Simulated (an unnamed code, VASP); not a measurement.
**Two plane-wave programs on Al2InN3**

```
CELL_PARAMETERS angstrom
0.00169 0.00342 -5.24840
0.00006 5.65655 -0.00368
4.91835 -2.82823 0.00026
ATOMIC_POSITIONS crystal
Al 0.49961 0.49152 0.65673
Al 0.49961 0.83481 0.34331
Al 0.99961 0.50856 0.34331
Al 0.99962 0.16527 0.65673
In 0.50445 0.17782 0.00005
In 0.00446 0.82237 0.00005
N 0.63551 0.53640 0.37018
N 0.63553 0.16617 0.62975
N 0.58525 0.79816 0.99997
N 0.08526 0.20180 0.99998
N 0.13554 0.46347 0.62979
N 0.13552 0.83364 0.37016
```

Change from the starting cell: cell x1, atoms moved at random (sigma 0.05 Å) and cell strained at random (1.5 %), then relaxed without symmetry.

Alike in both runs: functional PBE; k mesh 4 × 4 × 4; occupations gaussian, width 0.1 eV; no spin polarisation.

The unnamed code relaxed the structure, and its values are those at the end. VASP's run is a single point on that final structure, the one shown.

|  | VASP | unnamed code |
| --- | --- | --- |
| version | VASP 6.6.1 | unnamed code |
| potentials or method | VASP PAW PBE potentials, release 64 (Al, In_d, N) | scalar-relativistic, plane waves, PAW |
| plane-wave cutoff (eV) | 600 | 420 |
| valence electrons in the cell | 68 | 68 |

|  | VASP | unnamed code | unnamed code less VASP |
| --- | --- | --- | --- |
| gap on the k mesh at the Fermi level (eV) | 2.16 | 2.16 | -0.001 |
| least direct gap on the mesh (eV) | 2.16 | 2.16 | -0.001 |
| pressure (GPa) | -0.2 | 0.0 | +0.19 |
| rms of the force components (eV/Å) | 0.014 | 0.003 | -0.0111 |

With one functional, cell and mesh, what is left measures potentials, basis and numerics.

Time and hardware:

|  | unnamed code | VASP |
| --- | --- | --- |
| wall time | 167 s | not given |
| run on | 1 thread | 1 core |
| processor | Intel Xeon at 2.5 GHz (Skylake/Cascade Lake) | virtual AMD Turin |
| launch command | `dft run input.yaml --threads 1 --pin off --max-ram 2560MiB --backend cpu --events-out ev --progress --plain --runs-dir out` | `mpirun -np 1 vasp_std > vasp.out` |

Each run was timed once on a host shared with other jobs, which can slow it. The unnamed code's time covers its whole relaxation, of 5 steps. The unnamed code was a development build.
